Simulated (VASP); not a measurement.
# Si5F (F-43m) in VASP: single point with PBE

Aim: the single point of Si5F with PBE.

All numbers are computed with VASP 6.6.1; they aren't measurements. Logs are shortened: lines on timing, memory, paths and dates and some standing lists are left out, and cuts for length are marked.

## (1) The cell of the first run

Symmetry: F-43m, No. 216, cubic system. Conventional cell: a = 7.121 Å, b = 7.121 Å, c = 7.121 Å, α = 90.00°, β = 90.00°, γ = 90.00°. Si (site symmetry 3m) has 9 Si at 2.50 to 2.95 Å and 3 F at 2.95 Å within 3.3 Å. Si (site symmetry -43m) has 12 Si at 2.95 Å and 4 F at 3.08 Å within 3.9 Å. F (site symmetry -43m) has 16 Si at 2.95 to 3.08 Å within 3.9 Å.

The cell was generated, and may not be a known phase.

## (2) Single point, PBE, collinear spin

INCAR reads:

```
ALGO     = Normal         # electronic algorithm
EDIFF    = 1E-6           # SCF threshold, eV
ENCUT    = 600            # plane-wave cutoff, eV
GGA      = PE             # functional
GGA_COMPAT= False        
ISIF     = 2              # what is computed and relaxed
ISMEAR   = 0              # smearing method
ISPIN    = 2              # spin polarisation
LASPH    = True           # aspherical terms in the spheres
LCHARG   = True           # write CHGCAR
LELF     = True           # ELF
LORBIT   = 11             # projections on sites
LREAL    = False          # projectors in reciprocal space
LVHAR    = True         
LWAVE    = False          # write WAVECAR
MAGMOM   = 0 0 0 0 0 1    # initial moments
NBANDS   = 26             # bands
NELM     = 200            # most SCF steps
PREC     = Accurate       # precision mode
SIGMA    = 0.1            # smearing width, eV
```

KPOINTS reads:

```
k-points
0
Gamma
  4 4 4
```

POSCAR reads:

```
Si5F
1.0
    0.0000000000      3.5602846841      3.5602846841
    3.5602846841      0.0000000000      3.5602846841
    3.5602846841      3.5602846841      0.0000000000
Si F
5 1
Direct
    0.3742584397      0.3742584397      0.8772246808
    0.3742584397      0.8772246808      0.3742584397
    0.8772246808      0.3742584397      0.3742584397
    0.3742584397      0.3742584397      0.3742584397
    0.7500000000      0.7500000000      0.7500000000
    0.0000000000      0.0000000000      0.0000000000
```

Potentials or basis: VASP PAW PBE potentials, release 64 (Si, F).

Command:

```bash
> cat potpaw_PBE.64/Si/POTCAR potpaw_PBE.64/F/POTCAR > POTCAR
> mpirun -np 1 vasp_std > vasp.out
```

OUTCAR:

```text
EDIFF = 1E-6
   ENCUT = 600
   GGA = PE
   ISIF = 2
   ISMEAR = 0
   ISPIN = 2
   LASPH = True
   LORBIT = 11
   LREAL = False
   NELM = 200
   PREC = Accurate

 ion  position               nearest neighbor table
   1  0.374  0.374  0.877-   2 2.50   3 2.50   4 2.50   2 2.53   3 2.53   4 2.53   5 2.95   5 2.95
                             5 2.95
   2  0.374  0.877  0.374-   1 2.50   3 2.50   4 2.50   3 2.53   1 2.53   4 2.53   5 2.95   5 2.95
                             5 2.95
   3  0.877  0.374  0.374-   1 2.50   2 2.50   4 2.50   2 2.53   1 2.53   4 2.53   5 2.95   5 2.95
                             5 2.95
   4  0.374  0.374  0.374-   1 2.50   2 2.50   3 2.50   3 2.53   2 2.53   1 2.53   5 2.95   5 2.95
                             5 2.95
   5  0.750  0.750  0.750-   2 2.95   3 2.95   1 2.95   3 2.95   1 2.95   2 2.95   4 2.95   4 2.95
                             4 2.95   1 2.95   2 2.95   3 2.95
   6  0.000  0.000  0.000-

  LATTYP: Found a face centered cubic cell.
 ALAT       =     7.1205693682

  Lattice vectors:

 A1 = (   0.0000000000,   3.5602846841,   3.5602846841)
 A2 = (   3.5602846841,   0.0000000000,   3.5602846841)
 A3 = (   3.5602846841,   3.5602846841,   0.0000000000)

Analysis of symmetry for initial positions (statically):
=====================================================================
 Subroutine PRICEL returns:
 Original cell was already a primitive cell.

 Routine SETGRP: Setting up the symmetry group for a
 face centered cubic supercell.

 Subroutine GETGRP returns: Found 24 space group operations
 (whereof 24 operations were pure point group operations)
 out of a pool of 48 trial point group operations.

The static configuration has the point symmetry T_d .

Analysis of symmetry for dynamics (positions and initial velocities):
=====================================================================
 Subroutine PRICEL returns:
 Original cell was already a primitive cell.

 Routine SETGRP: Setting up the symmetry group for a
 face centered cubic supercell.

 Subroutine GETGRP returns: Found 24 space group operations
 (whereof 24 operations were pure point group operations)
 out of a pool of 48 trial point group operations.

The dynamic configuration has the point symmetry T_d .

Analysis of structural, dynamic, and magnetic symmetry:
=====================================================================
 Subroutine PRICEL returns:
 Original cell was already a primitive cell.

 Routine SETGRP: Setting up the symmetry group for a
 face centered cubic supercell.

 Subroutine GETGRP returns: Found 24 space group operations
 (whereof 24 operations were pure point group operations)
 out of a pool of 48 trial point group operations.

The overall configuration has the point symmetry T_d .

 Subroutine INISYM returns: Found 24 space group operations
 (whereof 24 operations are pure point group operations),
 and found     1 'primitive' translations

----------------------------------------------------------------------------------------

                                     Primitive cell

  volume of cell :      90.2577

  direct lattice vectors                    reciprocal lattice vectors
     0.000000000  3.560284684  3.560284684    -0.140438208  0.140438208  0.140438208
     3.560284684  0.000000000  3.560284684     0.140438208 -0.140438208  0.140438208
     3.560284684  3.560284684  0.000000000     0.140438208  0.140438208 -0.140438208

  length of vectors
     5.035002886  5.035002886  5.035002886     0.243246111  0.243246111  0.243246111

  position of ions in fractional coordinates (direct lattice)
     0.374258440  0.374258440  0.877224681
     0.374258440  0.877224681  0.374258440
     0.877224681  0.374258440  0.374258440
     0.374258440  0.374258440  0.374258440
     0.750000000  0.750000000  0.750000000
     0.000000000  0.000000000  0.000000000

  ion indices of the primitive-cell ions
   primitive index   ion index
                 1           1
                 2           2
[... 35 lines left out ...]
  0.500000  0.000000  0.000000      4.000000
  0.250000  0.250000  0.000000      6.000000
  0.500000  0.250000  0.000000     24.000000
 -0.250000  0.250000  0.000000     12.000000
  0.500000  0.500000  0.000000      3.000000
 -0.250000  0.500000  0.250000      6.000000
   k-points           NKPTS =      8   k-points in BZ     NKDIM =      8   number of bands    NBANDS=     26
   number of dos      NEDOS =    301   number of ions     NIONS =      6
   total plane-waves  NPLWV =  64000
   dimension x,y,z NGX =    40 NGY =   40 NGZ =   40
   dimension x,y,z NGXF=    80 NGYF=   80 NGZF=   80
   ions per type =               5   1
   NGX,Y,Z   is equivalent  to a cutoff of  13.21, 13.21, 13.21 a.u.
   NGXF,Y,Z  is equivalent  to a cutoff of  26.41, 26.41, 26.41 a.u.
 SYSTEM =  unknown system
   PREC   = accura    normal or accurate (medium, high low for compatibility)
   ISTART =      0    job   : 0-new  1-cont  2-samecut
   ICHARG =      2    charge: 1-file 2-atom 10-const
   ISPIN  =      2    spin polarized calculation?
   LNONCOLLINEAR =      F non collinear calculations
   LSORBIT =      F    spin-orbit coupling
   LASPH  =      T    aspherical Exc in radial PAW
   ENCUT  =  600.0 eV  44.10 Ry    6.64 a.u.  10.06 10.06 10.06*2*pi/ulx,y,z
   NELM   =    200;   NELMIN=  2; NELMDL= -5     # of ELM steps
   EDIFF  = 0.1E-05   stopping-criterion for ELM
   LREAL  =      F    real-space projection
   EDIFFG = 0.1E-04   stopping-criterion for IOM
   NSW    =      0    number of steps for IOM
   IBRION =     -1    ionic relax: 0-MD 1-quasi-New 2-CG
   NFREE  =      0    steps in history (QN), initial steepest desc. (CG)
   ISIF   =      2    stress and relaxation
   ISYM   =      2    0-nonsym 1-usesym 2-fastsym
   POTIM  = 0.5000    time-step for ionic-motion
   TEBEG  =    0.0;   TEEND  =   0.0 temperature during run
   PSTRESS=    0.0 pullay stress
   NELECT =      27.0000    total number of electrons
   NUPDOWN=      -1.0000    fix difference up-down
   EMIN   =  10.00;   EMAX   =-10.00  energy-range for DOS
   EFERMI =   0.00;   METHOD = LEGACY
   ISMEAR =     0;   SIGMA  =   0.10  broadening in eV -4-tet -1-fermi 0-gaus
   EFERMI_NEDOS =   21; number of points for ismear=-14 and -15
   IALGO  =     38    algorithm
   IMIX   =      4    mixing-type and parameters
     AMIX     =   0.40;   BMIX     =  1.00
     AMIX_MAG =   1.60;   BMIX_MAG =  1.00
  volume/ion in A,a.u.               =      15.04       101.51
  Fermi-wavevector in a.u.,A,eV,Ry     =   1.094884  2.069030 16.310263  1.198771
  Thomas-Fermi vector in A             =   2.231197
   LORBIT       =     11    0 simple, 1 ext, 2 COOP (PROOUT), +10 PAW based schemes
   GGA     = PE    functional components
   LHFCALC =     F    Hartree Fock is set to
   AEXX    =    0.0000 exact exchange contribution
   IVDW    =     0    specifies the selected vdW correction
   LEPSILON=     F    determine dielectric tensor
   LRPA    =     F    only Hartree local field effects (RPA)
 spin polarized calculation
 Gauss-broadening in eV      SIGMA  =   0.10
  energy-cutoff  :      600.00
  volume of cell :       90.26
 maximum number of plane-waves:      3042
   NGX = 21   NGY = 21   NGZ = 21

 number of electron      26.9999996 magnetization       0.0000169

 number of electron      26.9999996 magnetization      -0.0000407

 Free energy of the ion-electron system (eV)
  ---------------------------------------------------
  ext. energy  EPLUGINS =         0.00000000
  ---------------------------------------------------
  free energy    TOTEN  =       -27.60063009 eV

  energy without entropy =      -27.58799696  energy(sigma->0) =      -27.59431353

 E-fermi :   7.7281     XC(G=0): -10.6022

 val. band max:        7.6863853696   @ k =   0.5000   0.0000   0.0000
 cond. band min:       7.7751635745   @ k =   0.5000   0.0000   0.0000
 fundamental gap:      0.0887782049
 Fermi energy:         7.7281403960

 spin component 1

 k-point     1 :       0.0000    0.0000    0.0000
  band No.  band energies     occupation
      1     -13.9031      1.00000
      2      -5.5961      1.00000
      3       0.3462      1.00000
      4       2.2664      1.00000
      5       2.6056      1.00000
      6       2.6056      1.00000
[... 213 lines left out ...]
     24      13.5689      0.00000
     25      15.2767      0.00000
 Fermi energy:         7.7281403960

 spin component 2

 k-point     1 :       0.0000    0.0000    0.0000
  band No.  band energies     occupation
      1     -13.9031      1.00000
      2      -5.5961      1.00000
      3       0.3462      1.00000
      4       2.2664      1.00000
      5       2.6056      1.00000
      6       2.6056      1.00000
[... 213 lines left out ...]
     24      13.5689      0.00000
     25      15.2767      0.00000
 [bands above 25 left out]

------------------------ aborting loop because EDIFF is reached ----------------------------------------

  FORCE on cell =-STRESS in cart. coord.  units (eV):
  Direction    XX          YY          ZZ          XY          YZ          ZX
  --------------------------------------------------------------------------------------
  -------------------------------------------------------------------------------------
  Total        0.1128358      0.1128358      0.1128358      0.0000000      0.0000000      0.0000000
  in kB        2.0029656      2.0029656      2.0029656      0.0000000      0.0000000      0.0000000
  external PRESSURE =       2.0029656 kB  Pullay stress =       0.0000000 kB

 VOLUME and BASIS-vectors are now :
 -----------------------------------------------------------------------------
  energy-cutoff  :      600.00
  volume of cell :       90.26
      direct lattice vectors                 reciprocal lattice vectors
     0.000000000  3.560284684  3.560284684    -0.140438208  0.140438208  0.140438208
     3.560284684  0.000000000  3.560284684     0.140438208 -0.140438208  0.140438208
     3.560284684  3.560284684  0.000000000     0.140438208  0.140438208 -0.140438208

 POSITION                                       TOTAL-FORCE (eV/Angst)
 -----------------------------------------------------------------------------------
      4.45564      4.45564      2.66493         0.022667      0.022667     -0.022667
      4.45564      2.66493      4.45564         0.022667     -0.022667      0.022667
      2.66493      4.45564      4.45564        -0.022667      0.022667      0.022667
      2.66493      2.66493      2.66493        -0.022667     -0.022667     -0.022667
      5.34043      5.34043      5.34043         0.000000      0.000000      0.000000
      0.00000      0.00000      0.00000         0.000000      0.000000      0.000000
 -----------------------------------------------------------------------------------
    total drift:                               -0.000000     -0.000000      0.000000

  FREE ENERGIE OF THE ION-ELECTRON SYSTEM (eV)
  ---------------------------------------------------
  free  energy   TOTEN  =       -27.6006300939 eV

  energy  without entropy=      -27.5879969621  energy(sigma->0) =      -27.59431353

 total charge

# of ion       s       p       d       tot
------------------------------------------
    1        0.817   0.766   0.000   1.583
    2        0.817   0.766   0.000   1.583
    3        0.817   0.766   0.000   1.583
    4        0.817   0.766   0.000   1.583
    5        0.949   0.510   0.000   1.460
    6        1.743   4.281   0.000   6.024
--------------------------------------------------
tot          5.960   7.857   0.000  13.817

 magnetization (x)

# of ion       s       p       d       tot
------------------------------------------
    1       -0.000  -0.000   0.000  -0.000
    2       -0.000  -0.000   0.000  -0.000
    3       -0.000  -0.000   0.000  -0.000
    4       -0.000  -0.000   0.000  -0.000
    5       -0.000  -0.000   0.000  -0.000
    6        0.000  -0.000   0.000  -0.000
--------------------------------------------------
tot         -0.000  -0.000   0.000  -0.000
```

Wall time 50 s (1 thread of Intel Xeon 8481C, shared host); peak memory 0.28 GiB.

What came out:

```yaml
Free_energy: -27.6006 eV
Pressure: 0.2 GPa
Largest_force: 0.039 eV/Å
Net_moment: 0.00 μB per cell
Valence_electrons_inside_the_program's_atomic_spheres: Si 1.58, 1.46 (each value once); F 6.02
```

Forces on the atoms (eV/Å):
```
Si   0.023  0.023 -0.023
Si   0.023 -0.023  0.023
Si  -0.023  0.023  0.023
Si  -0.023 -0.023 -0.023
Si   0.000  0.000  0.000
F    0.000  0.000  0.000
```

Caveat: the k points lie up to 0.38 Å⁻¹ apart.
